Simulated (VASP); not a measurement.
# AlCo (P4/mmm) in VASP: further runs

AlCo is run at these levels: PBE; tasks: single point.

All numbers are computed with VASP 6.6.1; they aren't measurements. Logs are shortened: lines on timing, memory, paths and dates and some standing lists are left out, and cuts for length are marked.

**1. The cell of the first run**

It takes space group P4/mmm (No. 123, tetragonal). Conventional cell: a = 2.852 Å, b = 2.852 Å, c = 2.638 Å, α = 90.00°, β = 90.00°, γ = 90.00°. Within 3.2 Å of Al (site symmetry 4/mmm) lie 8 Co at 2.41 Å and 6 Al at 2.64 to 2.85 Å. Within 3.2 Å of Co (site symmetry 4/mmm) lie 8 Al at 2.41 Å and 6 Co at 2.64 to 2.85 Å.

**2. Single point, PBE (strain -0.0750 x Voigt [1, 0, 0, 0, 0, 0])**

Input file INCAR:

```
SYSTEM = AlCo
PREC = Accurate ; ENCUT = 520
EDIFF = 1E-7 ; ISMEAR = 0
SIGMA = 0.15 ; LREAL = .False.
LASPH = .True. ; NELM = 100
ALGO = Fast ; ISIF = 2
LWAVE = .False. ; LCHARG = .False.
GGA = PE ; NBANDS = 13
```

Input file KPOINTS:

```
Automatic mesh
0
Gamma
  22 22 22
  0 0 0
```

Input file POSCAR:

```
AlCo
1.0
    2.6380097287      0.0000000000      0.0000000000
    0.0000000000      2.8519024094      0.0000000000
    0.0000000000      0.0000000000      2.8519024094
Al Co
1 1
Direct
    0.0000000000      0.0000000000      0.0000000000
    0.5000000000      0.5000000000      0.5000000000
```

Potentials or basis: VASP PAW PBE potentials, release 64 (Al, Co).

Launch:

```bash
> cat potpaw_PBE.64/Al/POTCAR potpaw_PBE.64/Co/POTCAR > POTCAR
> mpirun -np 1 vasp_std > vasp.out
```

OUTCAR:

```text
SYSTEM = AlCo
   PREC = Accurate
   ENCUT = 520
   EDIFF = 1E-7
   ISMEAR = 0
   LREAL = .False.
   LASPH = .True.
   NELM = 100
   ISIF = 2
   GGA = PE

 ion  position               nearest neighbor table
   1  0.000  0.000  0.000-   2 2.41   2 2.41   2 2.41   2 2.41   2 2.41   2 2.41   2 2.41   2 2.41

   2  0.500  0.500  0.500-   1 2.41   1 2.41   1 2.41   1 2.41   1 2.41   1 2.41   1 2.41   1 2.41

  LATTYP: Found a simple tetragonal cell.
 ALAT       =     2.8519024094
 C/A-ratio  =     0.9250000000

  Lattice vectors:

 A1 = (   0.0000000000,   2.8519024094,   0.0000000000)
 A2 = (   0.0000000000,   0.0000000000,   2.8519024094)
 A3 = (   2.6380097287,   0.0000000000,   0.0000000000)

Analysis of symmetry for initial positions (statically):
=====================================================================
 Subroutine PRICEL returns:
 Original cell was already a primitive cell.

 Routine SETGRP: Setting up the symmetry group for a
 simple tetragonal supercell.

 Subroutine GETGRP returns: Found 16 space group operations
 (whereof 16 operations were pure point group operations)
 out of a pool of 16 trial point group operations.

The static configuration has the point symmetry D_4h.

Analysis of symmetry for dynamics (positions and initial velocities):
=====================================================================
 Subroutine PRICEL returns:
 Original cell was already a primitive cell.

 Routine SETGRP: Setting up the symmetry group for a
 simple tetragonal supercell.

 Subroutine GETGRP returns: Found 16 space group operations
 (whereof 16 operations were pure point group operations)
 out of a pool of 16 trial point group operations.

The dynamic configuration has the point symmetry D_4h.

 Subroutine INISYM returns: Found 16 space group operations
 (whereof 16 operations are pure point group operations),
 and found     1 'primitive' translations

----------------------------------------------------------------------------------------

                                     Primitive cell

  volume of cell :      21.4558

  direct lattice vectors                    reciprocal lattice vectors
     2.638009729  0.000000000  0.000000000     0.379073659  0.000000000  0.000000000
     0.000000000  2.851902409  0.000000000     0.000000000  0.350643134  0.000000000
     0.000000000  0.000000000  2.851902409     0.000000000  0.000000000  0.350643134

  length of vectors
     2.638009729  2.851902409  2.851902409     0.379073659  0.350643134  0.350643134

  position of ions in fractional coordinates (direct lattice)
     0.000000000  0.000000000  0.000000000
     0.500000000  0.500000000  0.500000000

  ion indices of the primitive-cell ions
   primitive index   ion index
                 1           1
                 2           2

----------------------------------------------------------------------------------------

 KPOINTS: Automatic mesh

Automatic generation of k-mesh.
 Grid dimensions read from file:
 generate k-points for:   22   22   22

 Generating k-lattice:

  Cartesian coordinates                     Fractional coordinates (reciprocal lattice)
     0.017230621  0.000000000  0.000000000     0.045454545  0.000000000  0.000000000
     0.000000000  0.015938324  0.000000000     0.000000000  0.045454545  0.000000000
     0.000000000  0.000000000  0.015938324     0.000000000  0.000000000  0.045454545

  Length of vectors
     0.017230621  0.015938324  0.015938324

  Shift w.r.t. Gamma in fractional coordinates (k-lattice)
     0.000000000  0.000000000  0.000000000

 Subroutine IBZKPT returns following result:
 ===========================================

 Found    936 irreducible k-points:

 Following reciprocal coordinates:
            Coordinates               Weight
  0.000000  0.000000  0.000000      1.000000
  0.045455  0.000000  0.000000      2.000000
  0.090909  0.000000  0.000000      2.000000
  0.136364  0.000000  0.000000      2.000000
  0.181818  0.000000  0.000000      2.000000
  0.227273  0.000000  0.000000      2.000000
[... 16 lines left out ...]
  0.454545  0.045455  0.000000      8.000000
  0.500000  0.045455  0.000000      4.000000
 [... further k-points ...]
   k-points           NKPTS =    936   k-points in BZ     NKDIM =    936   number of bands    NBANDS=     13
   number of dos      NEDOS =    301   number of ions     NIONS =      2
   total plane-waves  NPLWV =  11520
   dimension x,y,z NGX =    20 NGY =   24 NGZ =   24
   dimension x,y,z NGXF=    40 NGYF=   48 NGZF=   48
   ions per type =               1   1
   NGX,Y,Z   is equivalent  to a cutoff of  12.60, 13.99, 13.99 a.u.
   NGXF,Y,Z  is equivalent  to a cutoff of  25.21, 27.98, 27.98 a.u.
 SYSTEM =  AlCo
   PREC   = accura    normal or accurate (medium, high low for compatibility)
   ISTART =      0    job   : 0-new  1-cont  2-samecut
   ICHARG =      2    charge: 1-file 2-atom 10-const
   ISPIN  =      1    spin polarized calculation?
   LNONCOLLINEAR =      F non collinear calculations
   LSORBIT =      F    spin-orbit coupling
   LASPH  =      T    aspherical Exc in radial PAW
   ENCUT  =  520.0 eV  38.22 Ry    6.18 a.u.   4.90  5.30  5.30*2*pi/ulx,y,z
   NELM   =    100;   NELMIN=  2; NELMDL= -5     # of ELM steps
   EDIFF  = 0.1E-06   stopping-criterion for ELM
   LREAL  =      F    real-space projection
   EDIFFG = 0.1E-05   stopping-criterion for IOM
   NSW    =      0    number of steps for IOM
   IBRION =     -1    ionic relax: 0-MD 1-quasi-New 2-CG
   NFREE  =      0    steps in history (QN), initial steepest desc. (CG)
   ISIF   =      2    stress and relaxation
   ISYM   =      2    0-nonsym 1-usesym 2-fastsym
   POTIM  = 0.5000    time-step for ionic-motion
   TEBEG  =    0.0;   TEEND  =   0.0 temperature during run
   PSTRESS=    0.0 pullay stress
   NELECT =      12.0000    total number of electrons
   NUPDOWN=      -1.0000    fix difference up-down
   EMIN   =  10.00;   EMAX   =-10.00  energy-range for DOS
   EFERMI =   0.00;   METHOD = LEGACY
   ISMEAR =     0;   SIGMA  =   0.15  broadening in eV -4-tet -1-fermi 0-gaus
   EFERMI_NEDOS =   21; number of points for ismear=-14 and -15
   IALGO  =     68    algorithm
   IMIX   =      4    mixing-type and parameters
     AMIX     =   0.40;   BMIX     =  1.00
     AMIX_MAG =   1.60;   BMIX_MAG =  1.00
  volume/ion in A,a.u.               =      10.73        72.40
  Fermi-wavevector in a.u.,A,eV,Ry     =   1.348818  2.548896 24.753214  1.819310
  Thomas-Fermi vector in A             =   2.476456
   LORBIT       =      0    0 simple, 1 ext, 2 COOP (PROOUT), +10 PAW based schemes
   GGA     = PE    functional components
   LHFCALC =     F    Hartree Fock is set to
   AEXX    =    0.0000 exact exchange contribution
   IVDW    =     0    specifies the selected vdW correction
   LEPSILON=     F    determine dielectric tensor
   LRPA    =     F    only Hartree local field effects (RPA)
 non-spin polarized calculation
 RMM-DIIS sequential band-by-band and
 Gauss-broadening in eV      SIGMA  =   0.15
  energy-cutoff  :      520.00
  volume of cell :       21.46
 maximum number of plane-waves:       598
 NGX is ok and might be reduce to    20
   NGX =  9   NGY = 11   NGZ = 11

 number of electron      11.9999993 magnetization

 Free energy of the ion-electron system (eV)
  ---------------------------------------------------
  ext. energy  EPLUGINS =         0.00000000
  ---------------------------------------------------
  free energy    TOTEN  =       -11.84236062 eV

  energy without entropy =      -11.83054815  energy(sigma->0) =      -11.83645438

 E-fermi :  11.5519     XC(G=0): -12.6389

 val. band max:       11.5508251607   @ k =   0.0909   0.4545   0.3636
 cond. band min:      11.5527054012   @ k =   0.3636   0.5000   0.0455
 fundamental gap:      0.0018802404
 Fermi energy:        11.5519164632

 k-point     1 :       0.0000    0.0000    0.0000
  band No.  band energies     occupation
      1       0.0231      2.00000
      2       8.2337      2.00000
      3       8.3905      2.00000
      4      10.4864      2.00000
      5      10.8478      2.00000
      6      10.8478      2.00000
      7      17.0088      0.00000
      8      17.0088      0.00000
      9      20.1075      0.00000
     10      20.3909      0.00000
     11      20.7293      0.00000
     12      28.5541      0.00000
     13      32.9982      0.00000

 k-point     2 :       0.0455    0.0000    0.0000
  band No.  band energies     occupation
      1       0.0689      2.00000
      2       8.2492      2.00000
      3       8.3983      2.00000
      4      10.4903      2.00000
      5      10.8139      2.00000
      6      10.8139      2.00000
      7      17.0765      0.00000
      8      17.0765      0.00000
      9      19.2194      0.00000
     10      20.3880      0.00000
     11      21.4988      0.00000
     12      28.7790      0.00000
     13      32.9997      0.00000

 k-point     3 :       0.0909    0.0000    0.0000
  band No.  band energies     occupation
      1       0.2059      2.00000
      2       8.2947      2.00000
      3       8.4173      2.00000
      4      10.5016      2.00000
      5      10.7178      2.00000
      6      10.7178      2.00000
      7      17.2743      0.00000
      8      17.2743      0.00000
      9      18.0306      0.00000
     10      20.3791      0.00000
     11      22.3504      0.00000
     12      29.4363      0.00000
     13      32.9679      0.00000
[... 305 lines left out ...]
 k-point    23 :       0.4545    0.0455    0.0000
  band No.  band energies     occupation
      1       4.2569      2.00000
      2       5.8673      2.00000
      3       9.0718      2.00000
      4       9.5799      2.00000
      5       9.5917      2.00000
      6      10.6589      2.00000
      7      12.4272      0.00000
      8      20.0114      0.00000
      9      21.4318      0.00000
     10      21.6924      0.00000
     11      24.1991      0.00000
     12      24.3232      0.00000
     13      27.3212      0.00000

 k-point    24 :       0.5000    0.0455    0.0000
  band No.  band energies     occupation
      1       4.8449      2.00000
      2       5.2711      2.00000
      3       9.0926      2.00000
      4       9.5585      2.00000
      5       9.5710      2.00000
      6      10.6630      2.00000
      7      12.3938      0.00000
      8      20.0545      0.00000
      9      21.6186      0.00000
     10      22.0084      0.00000
     11      23.9160      0.00000
     12      23.9550      0.00000
     13      27.8720      0.00000

 [... further k-points ...]

------------------------ aborting loop because EDIFF is reached ----------------------------------------

  FORCE on cell =-STRESS in cart. coord.  units (eV):
  Direction    XX          YY          ZZ          XY          YZ          ZX
  --------------------------------------------------------------------------------------
  -------------------------------------------------------------------------------------
  Total        4.1621208      1.4224710      1.4224710      0.0000000      0.0000000      0.0000000
  in kB      310.7989523    106.2204905    106.2204905      0.0000000      0.0000000      0.0000000
  external PRESSURE =     174.4133111 kB  Pullay stress =       0.0000000 kB

 VOLUME and BASIS-vectors are now :
 -----------------------------------------------------------------------------
  energy-cutoff  :      520.00
  volume of cell :       21.46
      direct lattice vectors                 reciprocal lattice vectors
     2.638009729  0.000000000  0.000000000     0.379073659  0.000000000  0.000000000
     0.000000000  2.851902409  0.000000000     0.000000000  0.350643134  0.000000000
     0.000000000  0.000000000  2.851902409     0.000000000  0.000000000  0.350643134

 POSITION                                       TOTAL-FORCE (eV/Angst)
 -----------------------------------------------------------------------------------
      0.00000      0.00000      0.00000         0.000000      0.000000      0.000000
      1.31900      1.42595      1.42595         0.000000      0.000000      0.000000
 -----------------------------------------------------------------------------------
    total drift:                               -0.000000      0.000000      0.000000

  FREE ENERGIE OF THE ION-ELECTRON SYSTEM (eV)
  ---------------------------------------------------
  free  energy   TOTEN  =       -11.8423606205 eV

  energy  without entropy=      -11.8305481463  energy(sigma->0) =      -11.83645438
```

Run time: 3.1 min. Hardware: 1 thread of AMD EPYC 9R45 (Zen 5), shared host; peak memory 0.35 GiB.

Results:

```
Free energy            : -11.8424 eV
Pressure               : 17.4 GPa
Band gap on the k mesh : zero (bands 6 and 7 overlap by 2.74 eV)
```

Caveat: the cell differs from its parent crystal (strain -0.0750 x Voigt [1, 0, 0, 0, 0, 0]); the stress differs along the axes, from 11 to 31 GPa; the run has no spin polarisation.

(Part 1 of 2 ends here.)
